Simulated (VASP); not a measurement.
# NaF (Fm-3m) in VASP: single point with r2SCAN

Aim: the single point of NaF with r2SCAN.

All numbers are computed with VASP 6.6.1; they aren't measurements. Logs are shortened: lines on timing, memory, paths and dates and some standing lists are left out, and cuts for length are marked.

## 1. The cell of the first run

Symmetry: Fm-3m, No. 225, cubic system. The conventional cell has a = 4.640 Å, b = 4.640 Å, c = 4.640 Å, α = 90.00°, β = 90.00°, γ = 90.00°. Within 3.1 Å of Na (site symmetry m-3m) lie 6 F at 2.32 Å. F (site symmetry m-3m) has 6 Na at 2.32 Å within 3.1 Å.

## 2. Single point, r2SCAN

POSCAR

```
NaF
1.0
    0.0000000000      2.3200000000      2.3200000000
    2.3200000000      0.0000000000      2.3200000000
    2.3200000000      2.3200000000      0.0000000000
Na F
1 1
Direct
    0.0000000000      0.0000000000      0.0000000000
    0.5000000000      0.5000000000      0.5000000000
```

INCAR.step1

```
PREC = Accurate
ENCUT = 660
ISMEAR = 0
SIGMA = 0.01
LREAL = False
LASPH = True
NELM = 120
NBANDS = 14
ISYM = 0
GGA = PE
ALGO = Normal
EDIFF = 1E-5
LWAVE = True
LCHARG = False
GGA_COMPAT = False
```

INCAR.step2

```
PREC = Accurate
ENCUT = 660
EDIFF = 1E-6
ISMEAR = 0
SIGMA = 0.01
LREAL = False
LASPH = True
NELM = 120
ALGO = Normal
ISIF = 2
LWAVE = False
LCHARG = False
METAGGA = R2SCAN
LMIXTAU = True
NBANDS = 14
ISYM = 0
ISTART = 1
GGA_COMPAT = False
```

KPOINTS

```
Automatic mesh
0
Gamma
  4 4 4
  0.5 0.5 0.5
```

Potentials or basis: VASP PAW PBE potentials, release 64 (Na_pv, F).

On the command line:

```
> cat potpaw_PBE.64/Na_pv/POTCAR potpaw_PBE.64/F/POTCAR > POTCAR
> cp INCAR.step1 INCAR
> mpirun -np 1 vasp_std > vasp.out
> cp INCAR.step2 INCAR
> mpirun -np 1 vasp_std > vasp.out
```

OUTCAR:

```text
PREC = Accurate
   ENCUT = 660
   EDIFF = 1E-6
   ISMEAR = 0
   LREAL = False
   LASPH = True
   NELM = 120
   ISIF = 2
   METAGGA = R2SCAN
   ISYM = 0
   ISTART = 1

 ion  position               nearest neighbor table
   1  0.000  0.000  0.000-   2 2.32   2 2.32   2 2.32   2 2.32   2 2.32   2 2.32
   2  0.500  0.500  0.500-   1 2.32   1 2.32   1 2.32   1 2.32   1 2.32   1 2.32

IMPORTANT INFORMATION: All symmetrisations will be switched off!
NOSYMM: (Re-)initialisation of all symmetry stuff for point group C_1.

----------------------------------------------------------------------------------------

                                     Primitive cell

  volume of cell :      24.9743

  direct lattice vectors                    reciprocal lattice vectors
     0.000000000  2.320000000  2.320000000    -0.215517241  0.215517241  0.215517241
     2.320000000  0.000000000  2.320000000     0.215517241 -0.215517241  0.215517241
     2.320000000  2.320000000  0.000000000     0.215517241  0.215517241 -0.215517241

  length of vectors
     3.280975465  3.280975465  3.280975465     0.373286812  0.373286812  0.373286812

  position of ions in fractional coordinates (direct lattice)
     0.000000000  0.000000000  0.000000000
     0.500000000  0.500000000  0.500000000

  ion indices of the primitive-cell ions
   primitive index   ion index
                 1           1
                 2           2

----------------------------------------------------------------------------------------

 KPOINTS: Automatic mesh

Automatic generation of k-mesh.
 Grid dimensions read from file:
 generate k-points for:    4    4    4

 Generating k-lattice:

  Cartesian coordinates                     Fractional coordinates (reciprocal lattice)
    -0.053879310  0.053879310  0.053879310     0.250000000  0.000000000  0.000000000
     0.053879310 -0.053879310  0.053879310     0.000000000  0.250000000  0.000000000
     0.053879310  0.053879310 -0.053879310     0.000000000  0.000000000  0.250000000

  Length of vectors
     0.093321703  0.093321703  0.093321703

  Shift w.r.t. Gamma in fractional coordinates (k-lattice)
     0.500000000  0.500000000  0.500000000

 Subroutine IBZKPT returns following result:
 ===========================================

 Found    128 irreducible k-points:

 Following reciprocal coordinates:
            Coordinates               Weight
  0.125000  0.125000  0.125000      2.000000
  0.125000  0.000000  0.000000      2.000000
  0.000000  0.000000 -0.125000      2.000000
  0.000000  0.125000  0.000000      2.000000
  0.375000  0.125000  0.125000      2.000000
  0.125000  0.375000  0.125000      2.000000
[... 16 lines left out ...]
  0.000000  0.500000 -0.125000      2.000000
  0.500000  0.000000 -0.125000      2.000000
 [... further k-points ...]
   k-points           NKPTS =    128   k-points in BZ     NKDIM =    128   number of bands    NBANDS=     14
   number of dos      NEDOS =    301   number of ions     NIONS =      2
   total plane-waves  NPLWV =  21952
   dimension x,y,z NGX =    28 NGY =   28 NGZ =   28
   dimension x,y,z NGXF=    56 NGYF=   56 NGZF=   56
   ions per type =               1   1
   NGX,Y,Z   is equivalent  to a cutoff of  14.19, 14.19, 14.19 a.u.
   NGXF,Y,Z  is equivalent  to a cutoff of  28.38, 28.38, 28.38 a.u.
 SYSTEM =  unknown system
   PREC   = accura    normal or accurate (medium, high low for compatibility)
   ISTART =      1    job   : 0-new  1-cont  2-samecut
   ICHARG =      0    charge: 1-file 2-atom 10-const
   ISPIN  =      1    spin polarized calculation?
   LNONCOLLINEAR =      F non collinear calculations
   LSORBIT =      F    spin-orbit coupling
   LASPH  =      T    aspherical Exc in radial PAW
   ENCUT  =  660.0 eV  48.51 Ry    6.96 a.u.   6.87  6.87  6.87*2*pi/ulx,y,z
   NELM   =    120;   NELMIN=  2; NELMDL=  0     # of ELM steps
   EDIFF  = 0.1E-05   stopping-criterion for ELM
   LREAL  =      F    real-space projection
   EDIFFG = 0.1E-04   stopping-criterion for IOM
   NSW    =      0    number of steps for IOM
   IBRION =     -1    ionic relax: 0-MD 1-quasi-New 2-CG
   NFREE  =      0    steps in history (QN), initial steepest desc. (CG)
   ISIF   =      2    stress and relaxation
   ISYM   =      0    0-nonsym 1-usesym 2-fastsym
   POTIM  = 0.5000    time-step for ionic-motion
   TEBEG  =    0.0;   TEEND  =   0.0 temperature during run
   PSTRESS=    0.0 pullay stress
   NELECT =      14.0000    total number of electrons
   NUPDOWN=      -1.0000    fix difference up-down
   EMIN   =  10.00;   EMAX   =-10.00  energy-range for DOS
   EFERMI =   0.00;   METHOD = LEGACY
   ISMEAR =     0;   SIGMA  =   0.01  broadening in eV -4-tet -1-fermi 0-gaus
   EFERMI_NEDOS =   21; number of points for ismear=-14 and -15
   IALGO  =     38    algorithm
   IMIX   =      4    mixing-type and parameters
     AMIX     =   0.40;   BMIX     =  1.00
     AMIX_MAG =   1.60;   BMIX_MAG =  1.00
  volume/ion in A,a.u.               =      12.49        84.27
  Fermi-wavevector in a.u.,A,eV,Ry     =   1.349852  2.550851 24.791186  1.822101
  Thomas-Fermi vector in A             =   2.477405
   LORBIT       =      0    0 simple, 1 ext, 2 COOP (PROOUT), +10 PAW based schemes
   METAGGA = R2SCAN    functional components
   LHFCALC =     F    Hartree Fock is set to
   AEXX    =    0.0000 exact exchange contribution
   IVDW    =     0    specifies the selected vdW correction
   LEPSILON=     F    determine dielectric tensor
   LRPA    =     F    only Hartree local field effects (RPA)
 non-spin polarized calculation
 Gauss-broadening in eV      SIGMA  =   0.01
  energy-cutoff  :      660.00
  volume of cell :       24.97
 maximum number of plane-waves:       968
   NGX = 13   NGY = 13   NGZ = 13

 number of electron      14.0000006 magnetization

 Free energy of the ion-electron system (eV)
  ---------------------------------------------------
  ext. energy  EPLUGINS =         0.00000000
  ---------------------------------------------------
  free energy    TOTEN  =       -12.60325004 eV

  energy without entropy =      -12.60325004  energy(sigma->0) =      -12.60325004

 E-fermi :  -2.6561     XC(G=0):  -9.7516

 val. band max:       -2.7850801408   @ k =   0.0000   0.0000  -0.1250
 cond. band min:       4.9461503698   @ k =   0.1250   0.1250   0.1250
 fundamental gap:      7.7312305106
 Fermi energy:        -2.6561110541

 k-point     1 :       0.1250    0.1250    0.1250
  band No.  band energies     occupation
      1     -23.1174      2.00000
      2     -22.2563      2.00000
      3     -22.2563      2.00000
      4     -22.1534      2.00000
      5      -3.0250      2.00000
      6      -2.7851      2.00000
      7      -2.7851      2.00000
      8       4.9462      0.00000
      9      15.2367      0.00000
     10      17.2811      0.00000
     11      17.2811      0.00000
     12      21.7375      0.00000
     13      21.8052      0.00000
     14      21.8052      0.00000

 k-point     2 :       0.1250    0.0000    0.0000
  band No.  band energies     occupation
      1     -23.1174      2.00000
      2     -22.2563      2.00000
      3     -22.2563      2.00000
      4     -22.1534      2.00000
      5      -3.0250      2.00000
      6      -2.7851      2.00000
      7      -2.7851      2.00000
      8       4.9462      0.00000
      9      15.2367      0.00000
     10      17.2811      0.00000
     11      17.2811      0.00000
     12      21.7375      0.00000
     13      21.8052      0.00000
     14      21.8052      0.00000

 k-point     3 :       0.0000    0.0000   -0.1250
  band No.  band energies     occupation
      1     -23.1174      2.00000
      2     -22.2563      2.00000
      3     -22.2563      2.00000
      4     -22.1534      2.00000
      5      -3.0250      2.00000
      6      -2.7851      2.00000
      7      -2.7851      2.00000
      8       4.9462      0.00000
      9      15.2367      0.00000
     10      17.2811      0.00000
     11      17.2811      0.00000
     12      21.7375      0.00000
     13      21.8052      0.00000
     14      21.8052      0.00000

 k-point     4 :       0.0000    0.1250    0.0000
  band No.  band energies     occupation
      1     -23.1174      2.00000
      2     -22.2563      2.00000
      3     -22.2563      2.00000
      4     -22.1534      2.00000
      5      -3.0250      2.00000
      6      -2.7851      2.00000
      7      -2.7851      2.00000
      8       4.9462      0.00000
      9      15.2367      0.00000
     10      17.2811      0.00000
     11      17.2811      0.00000
     12      21.7375      0.00000
     13      21.8052      0.00000
     14      21.8052      0.00000

 k-point     5 :       0.3750    0.1250    0.1250
  band No.  band energies     occupation
      1     -23.2947      2.00000
      2     -22.2811      2.00000
      3     -22.2590      2.00000
      4     -21.8966      2.00000
      5      -3.7959      2.00000
      6      -3.0314      2.00000
      7      -2.9244      2.00000
      8       7.1369      0.00000
      9      12.5172      0.00000
     10      17.0062      0.00000
     11      18.8353      0.00000
[... 276 lines left out ...]
 k-point    22 :       0.1250    0.5000    0.0000
  band No.  band energies     occupation
      1     -23.3590      2.00000
      2     -22.2791      2.00000
      3     -22.2711      2.00000
      4     -21.7955      2.00000
      5      -4.1744      2.00000
      6      -3.1207      2.00000
      7      -3.0286      2.00000
      8       9.0571      0.00000
      9      10.8465      0.00000
     10      17.1179      0.00000
     11      18.4729      0.00000
     12      19.7417      0.00000
     13      21.8743      0.00000
     14      24.0211      0.00000

 k-point    23 :       0.0000    0.5000   -0.1250
  band No.  band energies     occupation
      1     -23.3590      2.00000
      2     -22.2791      2.00000
      3     -22.2711      2.00000
      4     -21.7955      2.00000
      5      -4.1744      2.00000
      6      -3.1207      2.00000
      7      -3.0286      2.00000
      8       9.0571      0.00000
      9      10.8465      0.00000
     10      17.1179      0.00000
     11      18.4729      0.00000
     12      19.7417      0.00000
     13      21.8743      0.00000
     14      24.0211      0.00000

 k-point    24 :       0.5000    0.0000   -0.1250
  band No.  band energies     occupation
      1     -23.3590      2.00000
      2     -22.2791      2.00000
      3     -22.2711      2.00000
      4     -21.7955      2.00000
      5      -4.1744      2.00000
      6      -3.1207      2.00000
      7      -3.0286      2.00000
      8       9.0571      0.00000
      9      10.8465      0.00000
     10      17.1179      0.00000
     11      18.4729      0.00000
     12      19.7417      0.00000
     13      21.8743      0.00000
     14      24.0211      0.00000

 [... further k-points ...]

------------------------ aborting loop because EDIFF is reached ----------------------------------------

  FORCE on cell =-STRESS in cart. coord.  units (eV):
  Direction    XX          YY          ZZ          XY          YZ          ZX
  --------------------------------------------------------------------------------------
  -------------------------------------------------------------------------------------
  Total       -0.3598421     -0.3598421     -0.3598261      0.0000026      0.0000010      0.0000010
  in kB      -23.0849321    -23.0849311    -23.0839042      0.0001662      0.0000628      0.0000633
  external PRESSURE =     -23.0845891 kB  Pullay stress =       0.0000000 kB

 VOLUME and BASIS-vectors are now :
 -----------------------------------------------------------------------------
  energy-cutoff  :      660.00
  volume of cell :       24.97
      direct lattice vectors                 reciprocal lattice vectors
     0.000000000  2.320000000  2.320000000    -0.215517241  0.215517241  0.215517241
     2.320000000  0.000000000  2.320000000     0.215517241 -0.215517241  0.215517241
     2.320000000  2.320000000  0.000000000     0.215517241  0.215517241 -0.215517241

 POSITION                                       TOTAL-FORCE (eV/Angst)
 -----------------------------------------------------------------------------------
      0.00000      0.00000      0.00000         0.000000     -0.000000     -0.000000
      2.32000      2.32000      2.32000        -0.000000      0.000000      0.000000
 -----------------------------------------------------------------------------------
    total drift:                               -0.000000     -0.000000     -0.000000

  FREE ENERGIE OF THE ION-ELECTRON SYSTEM (eV)
  ---------------------------------------------------
  free  energy   TOTEN  =       -12.6032500397 eV

  energy  without entropy=      -12.6032500397  energy(sigma->0) =      -12.60325004
```

Wall time 3.9 min (1 thread of Intel Xeon 8481C, shared host); peak memory 0.19 GiB.

Results:

```
Free energy            : -12.6033 eV
Pressure               : -2.3 GPa
Band gap on the k mesh : 7.73 eV
```

Levels at points of the mesh, in eV from the valence-band top:
| k point | band 3 | band 4 | band 5 | band 6 | band 7 | band 8 | band 9 | band 10 | band 11 | band 12 |
| --- | --- | --- | --- | --- | --- | --- | --- | --- | --- | --- |
| (0.12, 0.12, 0.12) | -19.47 | -19.37 | -0.24 | 0.00 | 0.00 | 7.73 | 18.02 | 20.07 | 20.07 | 24.52 |

Caveat: the k points lie up to 0.59 Å⁻¹ apart; the PAW data sets were made with another functional, which shifts forces and pressure a little; a shifted mesh leaves out Γ, where band edges can lie. A k mesh can miss the band edges.
